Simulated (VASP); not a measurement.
# Al2GaP3 (Pmm2) in VASP: a series of runs

Al2GaP3 is run at these levels: PBE; tasks: single point.

All numbers are computed with VASP 6.6.1; they aren't measurements. Logs are shortened: lines on timing, memory, paths and dates and some standing lists are left out, and cuts for length are marked.

### 1 The cell of the first run

It takes space group Pmm2 (No. 25, orthorhombic). The conventional cell has a = 2.867 Å, b = 3.674 Å, c = 9.321 Å, α = 90.00°, β = 90.00°, γ = 90.00°. Al (site symmetry mm2) has 10 P at 2.62 to 3.56 Å and 4 Al at 2.87 to 3.67 Å and 2 Ga at 3.47 Å within 3.7 Å. Within 3.5 Å of Al (site symmetry mm2) lie 6 P at 2.55 to 3.42 Å and 2 Al at 2.87 Å and 4 Ga at 2.99 Å. Ga (site symmetry mm2) has 3 P at 2.53 to 2.91 Å and 2 Ga at 2.87 Å and 4 Al at 2.99 Å within 3.3 Å. Within 3.5 Å of P (site symmetry mm2) lie 5 P at 2.61 to 2.87 Å and 6 Al at 2.62 to 3.42 Å. Within 3.3 Å of P (site symmetry mm2) lie 2 Ga at 2.53 Å and 3 P at 2.61 to 2.87 Å and 4 Al at 2.73 Å. Within 3.4 Å of P (site symmetry mm2) lie 4 Al at 2.55 Å and 4 P at 2.76 to 2.87 Å and 1 Ga at 2.91 Å.

The cell was generated, and may not be a known phase.

### 2 Single point, PBE

The input, INCAR:

```
SYSTEM = Al2GaP3
PREC = Accurate
ENCUT = 500
EDIFF = 1E-6
ISMEAR = 0
SIGMA = 0.2
LREAL = .False.
LASPH = .True.
NELM = 120
ALGO = Normal
ISIF = 2
LWAVE = .False.
LCHARG = .False.
GGA = PE
NBANDS = 26
GGA_COMPAT = .False.
```

The input, KPOINTS:

```
Automatic mesh
0
Gamma
  4 4 3
  0 0 0
```

The input, POSCAR:

```
Al2GaP3
1.0
    2.8665020109      0.0000000000      0.0000000000
    0.0000000000      3.6742426318      0.0000000000
    0.0000000000      0.0000000000      9.3207258914
Al Ga P
2 1 3
Direct
    0.0000000000      0.5000000000     -0.0086678360
    0.0000000000      0.0000000000      0.5303301043
    0.5000000000      0.5000000000      0.3299766462
    0.5000000000      0.0000000000      0.8633787559
    0.5000000000      0.0000000000      0.1430061188
    0.5000000000      0.5000000000      0.6419751608
```

Potentials or basis: VASP PAW PBE potentials, release 64 (Al, Ga_d, P).

Launch:

```
> cat potpaw_PBE.64/Al/POTCAR potpaw_PBE.64/Ga_d/POTCAR potpaw_PBE.64/P/POTCAR > POTCAR
> mpirun -np 1 vasp_std > vasp.out
```

OUTCAR:

```text
SYSTEM = Al2GaP3
   PREC = Accurate
   ENCUT = 500
   EDIFF = 1E-6
   ISMEAR = 0
   LREAL = .False.
   LASPH = .True.
   NELM = 120
   ISIF = 2
   GGA = PE

 ion  position               nearest neighbor table
   1  0.000  0.500  0.991-   4 2.62   4 2.62   4 2.62   4 2.62   5 2.73   5 2.73   5 2.73   5 2.73

   2  0.000  0.000  0.530-   6 2.55   6 2.55   6 2.55   6 2.55   3 2.99   3 2.99   3 2.99   3 2.99

   3  0.500  0.500  0.330-   5 2.53   5 2.53   6 2.91   2 2.99   2 2.99   2 2.99   2 2.99
   4  0.500  0.000  0.863-   5 2.61   1 2.62   1 2.62   1 2.62   1 2.62   6 2.76   6 2.76
   5  0.500  0.000  0.143-   3 2.53   3 2.53   4 2.61   1 2.73   1 2.73   1 2.73   1 2.73
   6  0.500  0.500  0.642-   2 2.55   2 2.55   2 2.55   2 2.55   4 2.76   4 2.76   3 2.91

  LATTYP: Found a simple orthorhombic cell.
 ALAT       =     2.8665020109
 B/A-ratio  =     1.2817861693
 C/A-ratio  =     3.2516027744

  Lattice vectors:

 A1 = (   2.8665020109,   0.0000000000,   0.0000000000)
 A2 = (   0.0000000000,   3.6742426318,   0.0000000000)
 A3 = (   0.0000000000,   0.0000000000,   9.3207258914)

Analysis of symmetry for initial positions (statically):
=====================================================================
 Subroutine PRICEL returns:
 Original cell was already a primitive cell.

 Routine SETGRP: Setting up the symmetry group for a
 simple orthorhombic supercell.

 Subroutine GETGRP returns: Found  4 space group operations
 (whereof  4 operations were pure point group operations)
 out of a pool of  8 trial point group operations.

The static configuration has the point symmetry C_2v.

Analysis of symmetry for dynamics (positions and initial velocities):
=====================================================================
 Subroutine PRICEL returns:
 Original cell was already a primitive cell.

 Routine SETGRP: Setting up the symmetry group for a
 simple orthorhombic supercell.

 Subroutine GETGRP returns: Found  4 space group operations
 (whereof  4 operations were pure point group operations)
 out of a pool of  8 trial point group operations.

The dynamic configuration has the point symmetry C_2v.

 Subroutine INISYM returns: Found  4 space group operations
 (whereof  4 operations are pure point group operations),
 and found     1 'primitive' translations

----------------------------------------------------------------------------------------

                                     Primitive cell

  volume of cell :      98.1680

  direct lattice vectors                    reciprocal lattice vectors
     2.866502011  0.000000000  0.000000000     0.348857247  0.000000000  0.000000000
     0.000000000  3.674242632  0.000000000     0.000000000  0.272164933  0.000000000
     0.000000000  0.000000000  9.320725891     0.000000000  0.000000000  0.107287781

  length of vectors
     2.866502011  3.674242632  9.320725891     0.348857247  0.272164933  0.107287781

  position of ions in fractional coordinates (direct lattice)
     0.000000000  0.500000000  0.991332164
     0.000000000  0.000000000  0.530330104
     0.500000000  0.500000000  0.329976646
     0.500000000  0.000000000  0.863378756
     0.500000000  0.000000000  0.143006119
     0.500000000  0.500000000  0.641975161

  ion indices of the primitive-cell ions
   primitive index   ion index
                 1           1
                 2           2
                 3           3
                 4           4
                 5           5
                 6           6

----------------------------------------------------------------------------------------

 KPOINTS: Automatic mesh

Automatic generation of k-mesh.
 Grid dimensions read from file:
 generate k-points for:    4    4    3

 Generating k-lattice:

  Cartesian coordinates                     Fractional coordinates (reciprocal lattice)
     0.087214312  0.000000000  0.000000000     0.250000000  0.000000000  0.000000000
     0.000000000  0.068041233  0.000000000     0.000000000  0.250000000  0.000000000
     0.000000000  0.000000000  0.035762594     0.000000000  0.000000000  0.333333333

  Length of vectors
     0.087214312  0.068041233  0.035762594

  Shift w.r.t. Gamma in fractional coordinates (k-lattice)
     0.000000000  0.000000000  0.000000000

 Subroutine IBZKPT returns following result:
 ===========================================

 Found     18 irreducible k-points:

 Following reciprocal coordinates:
            Coordinates               Weight
  0.000000  0.000000  0.000000      1.000000
  0.250000  0.000000  0.000000      2.000000
  0.500000  0.000000  0.000000      1.000000
  0.000000  0.250000  0.000000      2.000000
  0.250000  0.250000  0.000000      4.000000
  0.500000  0.250000  0.000000      2.000000
[... 10 lines left out ...]
  0.250000  0.500000  0.333333      4.000000
  0.500000  0.500000  0.333333      2.000000
   k-points           NKPTS =     18   k-points in BZ     NKDIM =     18   number of bands    NBANDS=     26
   number of dos      NEDOS =    301   number of ions     NIONS =      6
   total plane-waves  NPLWV =  47040
   dimension x,y,z NGX =    24 NGY =   28 NGZ =   70
   dimension x,y,z NGXF=    48 NGYF=   56 NGZF=  140
   ions per type =               2   1   3
   NGX,Y,Z   is equivalent  to a cutoff of  13.92, 12.67, 12.49 a.u.
   NGXF,Y,Z  is equivalent  to a cutoff of  27.84, 25.34, 24.97 a.u.
 SYSTEM =  Al2GaP3
   PREC   = accura    normal or accurate (medium, high low for compatibility)
   ISTART =      0    job   : 0-new  1-cont  2-samecut
   ICHARG =      2    charge: 1-file 2-atom 10-const
   ISPIN  =      1    spin polarized calculation?
   LNONCOLLINEAR =      F non collinear calculations
   LSORBIT =      F    spin-orbit coupling
   LASPH  =      T    aspherical Exc in radial PAW
   ENCUT  =  500.0 eV  36.75 Ry    6.06 a.u.   5.23  6.70 16.99*2*pi/ulx,y,z
   NELM   =    120;   NELMIN=  2; NELMDL= -5     # of ELM steps
   EDIFF  = 0.1E-05   stopping-criterion for ELM
   LREAL  =      F    real-space projection
   EDIFFG = 0.1E-04   stopping-criterion for IOM
   NSW    =      0    number of steps for IOM
   IBRION =     -1    ionic relax: 0-MD 1-quasi-New 2-CG
   NFREE  =      0    steps in history (QN), initial steepest desc. (CG)
   ISIF   =      2    stress and relaxation
   ISYM   =      2    0-nonsym 1-usesym 2-fastsym
   POTIM  = 0.5000    time-step for ionic-motion
   TEBEG  =    0.0;   TEEND  =   0.0 temperature during run
   PSTRESS=    0.0 pullay stress
   NELECT =      34.0000    total number of electrons
   NUPDOWN=      -1.0000    fix difference up-down
   EMIN   =  10.00;   EMAX   =-10.00  energy-range for DOS
   EFERMI =   0.00;   METHOD = LEGACY
   ISMEAR =     0;   SIGMA  =   0.20  broadening in eV -4-tet -1-fermi 0-gaus
   EFERMI_NEDOS =   21; number of points for ismear=-14 and -15
   IALGO  =     38    algorithm
   IMIX   =      4    mixing-type and parameters
     AMIX     =   0.40;   BMIX     =  1.00
     AMIX_MAG =   1.60;   BMIX_MAG =  1.00
  volume/ion in A,a.u.               =      16.36       110.41
  Fermi-wavevector in a.u.,A,eV,Ry     =   1.149682  2.172585 17.983766  1.321770
  Thomas-Fermi vector in A             =   2.286351
   LORBIT       =      0    0 simple, 1 ext, 2 COOP (PROOUT), +10 PAW based schemes
   GGA     = PE    functional components
   LHFCALC =     F    Hartree Fock is set to
   AEXX    =    0.0000 exact exchange contribution
   IVDW    =     0    specifies the selected vdW correction
   LEPSILON=     F    determine dielectric tensor
   LRPA    =     F    only Hartree local field effects (RPA)
 non-spin polarized calculation
 Gauss-broadening in eV      SIGMA  =   0.20
  energy-cutoff  :      500.00
  volume of cell :       98.17
 maximum number of plane-waves:      2514
 NGX is ok and might be reduce to    24
   NGX = 11   NGY = 13   NGZ = 33

 number of electron      34.0000001 magnetization

 Free energy of the ion-electron system (eV)
  ---------------------------------------------------
  ext. energy  EPLUGINS =         0.00000000
  ---------------------------------------------------
  free energy    TOTEN  =       -25.99295480 eV

  energy without entropy =      -25.95608219  energy(sigma->0) =      -25.97451850

 E-fermi :   7.7708     XC(G=0): -10.7408

 val. band max:        7.7100736212   @ k =   0.2500   0.0000   0.3333
 cond. band min:       7.7759507989   @ k =   0.5000   0.2500   0.3333
 fundamental gap:      0.0658771778
 Fermi energy:         7.7708048122

 k-point     1 :       0.0000    0.0000    0.0000
  band No.  band energies     occupation
      1      -7.1796      2.00000
      2      -7.0411      2.00000
      3      -7.0386      2.00000
      4      -6.9313      2.00000
      5      -6.9077      2.00000
      6      -6.3598      2.00000
[... 18 lines left out ...]
     25      13.0768      0.00000
     26      13.9680      0.00000

 k-point     2 :       0.2500    0.0000    0.0000
  band No.  band energies     occupation
      1      -7.0441      2.00000
      2      -7.0308      2.00000
      3      -7.0216      2.00000
      4      -7.0032      2.00000
      5      -6.9695      2.00000
      6      -5.3940      2.00000
[... 18 lines left out ...]
     25      12.7871      0.00000
     26      14.1299      0.00000

 k-point     3 :       0.5000    0.0000    0.0000
  band No.  band energies     occupation
      1      -7.0711      2.00000
      2      -7.0299      2.00000
      3      -7.0205      2.00000
      4      -7.0071      2.00000
      5      -6.9116      2.00000
      6      -3.6040      2.00000
[... 398 lines left out ...]
 k-point    17 :       0.2500    0.5000    0.3333
  band No.  band energies     occupation
      1      -7.0972      2.00000
      2      -7.0208      2.00000
      3      -6.9982      2.00000
      4      -6.9930      2.00000
      5      -6.9655      2.00000
      6      -3.9484      2.00000
[... 18 lines left out ...]
     25      13.0253      0.00000
     26      15.1179      0.00000

 k-point    18 :       0.5000    0.5000    0.3333
  band No.  band energies     occupation
      1      -7.0713      2.00000
      2      -7.0634      2.00000
      3      -7.0631      2.00000
      4      -6.9780      2.00000
      5      -6.8581      2.00000
      6      -2.3252      2.00000
[... 18 lines left out ...]
     25      12.0138      0.00000
     26      12.3065      0.00000

------------------------ aborting loop because EDIFF is reached ----------------------------------------

  FORCE on cell =-STRESS in cart. coord.  units (eV):
  Direction    XX          YY          ZZ          XY          YZ          ZX
  --------------------------------------------------------------------------------------
  -------------------------------------------------------------------------------------
  Total        0.0989461      0.1655683      0.3645234      0.0000000      0.0000000      0.0000000
  in kB        1.6148768      2.7022031      5.9493040      0.0000000      0.0000000      0.0000000
  external PRESSURE =       3.4221280 kB  Pullay stress =       0.0000000 kB

 VOLUME and BASIS-vectors are now :
 -----------------------------------------------------------------------------
  energy-cutoff  :      500.00
  volume of cell :       98.17
      direct lattice vectors                 reciprocal lattice vectors
     2.866502011  0.000000000  0.000000000     0.348857247  0.000000000  0.000000000
     0.000000000  3.674242632  0.000000000     0.000000000  0.272164933  0.000000000
     0.000000000  0.000000000  9.320725891     0.000000000  0.000000000  0.107287781

 POSITION                                       TOTAL-FORCE (eV/Angst)
 -----------------------------------------------------------------------------------
      0.00000      1.83712      9.23994         0.000000      0.000000      0.000023
      0.00000      0.00000      4.94306         0.000000      0.000000      0.022228
      1.43325      1.83712      3.07562         0.000000      0.000000      0.005978
      1.43325      0.00000      8.04732         0.000000      0.000000      0.002956
      1.43325      0.00000      1.33292         0.000000      0.000000     -0.022849
      1.43325      1.83712      5.98367         0.000000      0.000000     -0.008336
 -----------------------------------------------------------------------------------
    total drift:                                0.000000      0.000000     -0.000129

  FREE ENERGIE OF THE ION-ELECTRON SYSTEM (eV)
  ---------------------------------------------------
  free  energy   TOTEN  =       -25.9929548027 eV

  energy  without entropy=      -25.9560821877  energy(sigma->0) =      -25.97451850
```

It took 44 s on 1 thread of Intel Xeon 8481C, shared host; peak memory 0.22 GiB.

Results:

```
Free energy            : -25.9930 eV
Pressure               : 0.3 GPa
Largest force          : 0.023 eV/Å
Band gap on the k mesh : zero (bands 17 and 18 overlap by 4.38 eV)
```

Forces on the atoms (eV/Å):
```
Al   0.000  0.000  0.000
Al   0.000  0.000  0.022
Ga   0.000  0.000  0.006
P    0.000  0.000  0.003
P    0.000  0.000 -0.023
P    0.000  0.000 -0.008
```

Stress tensor (GPa, compression positive):
```
0.16 0.00 0.00
0.00 0.27 0.00
0.00 0.00 0.59
```

Caveat: the k points lie up to 0.55 Å⁻¹ apart, too coarse for converged energies and pressures of a metal.

### 3 Single point, PBE

This run uses another cell than the first one, of 16.08 Å³/atom.

The input, INCAR:

```
SYSTEM = Al2GaP3
  PREC = Accurate
  ENCUT = 500
  EDIFF = 1E-6
  ISMEAR = 0
  SIGMA = 0.2
  LREAL = .FALSE.
  LASPH = .TRUE.
  NELM = 120
  ALGO = Normal
  ISIF = 2
  LWAVE = .FALSE.
  LCHARG = .FALSE.
  GGA = PE
  NBANDS = 26
  GGA_COMPAT = .FALSE.
```

The input, KPOINTS:

```
regular mesh
0
G
  4 4 3
  0 0 0
```

The input, POSCAR:

```
Al2GaP3
1.0
    2.8038022829      0.0000000000      0.0000000000
    0.0000000000      4.7415150582      0.0000000000
    0.0000000000      0.0000000000      7.2566039988
Al Ga P
2 1 3
Direct
    0.5000000000      0.0000000000      1.0790772385
    0.5000000000      0.5000000000      0.4398413564
    0.0000000000      0.5000000000      0.0888000520
    0.0000000000      0.0000000000      0.7678407226
    0.0000000000      0.0000000000      0.3940313733
    0.0000000000      0.5000000000      0.7304092672
```

Potentials or basis: VASP PAW PBE potentials, release 64 (Al, Ga_d, P).

Launch:

```
> cat potpaw_PBE.64/Al/POTCAR potpaw_PBE.64/Ga_d/POTCAR potpaw_PBE.64/P/POTCAR > POTCAR
> mpirun -np 1 vasp_std > vasp.out
```

It took 32 s on 1 thread of Intel Xeon 8481C, shared host; peak memory 0.21 GiB.

It converged, with:

```
Free energy            : -25.9859 eV
Pressure               : -0.3 GPa
Largest force          : 0.064 eV/Å
Band gap on the k mesh : zero (bands 17 and 18 overlap by 3.18 eV)
```

Forces in eV/Å, atoms in the order of the input:
```
Al   0.000  0.000  0.064
Al   0.000  0.000 -0.015
Ga   0.000  0.000  0.012
P    0.000  0.000 -0.031
P    0.000  0.000 -0.053
P    0.000  0.000  0.022
```

Stress tensor (GPa, compression positive):
```
-0.82  0.00  0.00
 0.00  0.40  0.00
 0.00  0.00 -0.40
```

Levels at points of the mesh, in eV from the Fermi level:
| k point | band 14 | band 15 | band 16 | band 17 | band 18 | band 19 | band 20 | band 21 |
| --- | --- | --- | --- | --- | --- | --- | --- | --- |
| (0.00, 0.00, 0.00) | -2.69 | -2.54 | -2.02 | 1.87 | 2.83 | 3.07 | 3.58 | 4.56 |
| (0.50, 0.00, 0.00) | -2.97 | -2.20 | -1.62 | -1.11 | 0.28 | 0.49 | 0.71 | 1.13 |
| (0.00, 0.50, 0.00) | -1.47 | -0.17 | -0.17 | 0.25 | 2.61 | 3.00 | 3.06 | 3.59 |
| (0.50, 0.50, 0.00) | -4.55 | -3.50 | -1.43 | -1.39 | 0.34 | 0.72 | 1.35 | 1.95 |

Caveat: the k points lie up to 0.56 Å⁻¹ apart, too coarse for converged energies and pressures of a metal.

The gap in the log of VASP goes by the Fermi energy; the results here count the filled bands.